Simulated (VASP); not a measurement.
## BP3: single point with PBE

Crystal: BP3.

```
B P
1.0
     4.68016    0.00000    0.00000
     0.00000    4.68016    0.00000
     0.00000    0.00000    4.68016
B P
2 6
Direct
  0.00000 0.00000 0.00000
  0.50000 0.50000 0.50000
  0.00000 0.50000 0.25000
  0.00000 0.50000 0.75000
  0.25000 0.00000 0.50000
  0.75000 0.00000 0.50000
  0.50000 0.75000 0.00000
  0.50000 0.25000 0.00000
```

```yaml
Program: VASP 6.6.1
Task: single point
Functional: PBE
Potentials_or_basis: VASP PAW PBE potentials, release 64 (B, P)
Cutoff: 500 eV
k_mesh: 8 × 8 × 8
Occupations: gaussian, width 0.1 eV
Spin: no spin polarisation
Dipole_correction: no
Further_INCAR_settings: ALGO = Normal; EDIFF = 1e-06; NBANDS = 28
```

| Item | Value |
| --- | --- |
| Pressure | -0.2 GPa |
| Band gap on the k mesh | zero (bands 18 and 19 overlap by 3.00 eV) |

Levels at points of the mesh, in eV from the Fermi level:
| k point | band 14 | band 15 | band 16 | band 17 | band 18 | band 19 | band 20 | band 21 | band 22 | band 23 |
| --- | --- | --- | --- | --- | --- | --- | --- | --- | --- | --- |
| (0.00, 0.00, 0.00) | -3.02 | -3.02 | -2.90 | -2.22 | -2.22 | -2.22 | -0.72 | 1.98 | 1.98 | 1.98 |
| (0.50, 0.00, 0.00) | -2.94 | -2.07 | -2.07 | -1.52 | -1.52 | -0.80 | -0.80 | 1.73 | 1.73 | 2.85 |
| (0.50, 0.50, 0.00) | -1.12 | -1.12 | -1.09 | -0.82 | -0.37 | -0.37 | 0.24 | 1.88 | 3.10 | 3.10 |
| (0.50, 0.50, 0.50) | -0.62 | 0.11 | 0.11 | 0.11 | 0.11 | 0.11 | 0.11 | 0.73 | 0.73 | 0.73 |

Wall time 65 s on 1 thread of Intel(R) Xeon(R) Processor (Emerald Rapids) (shared host), peak memory 0.23 GiB.
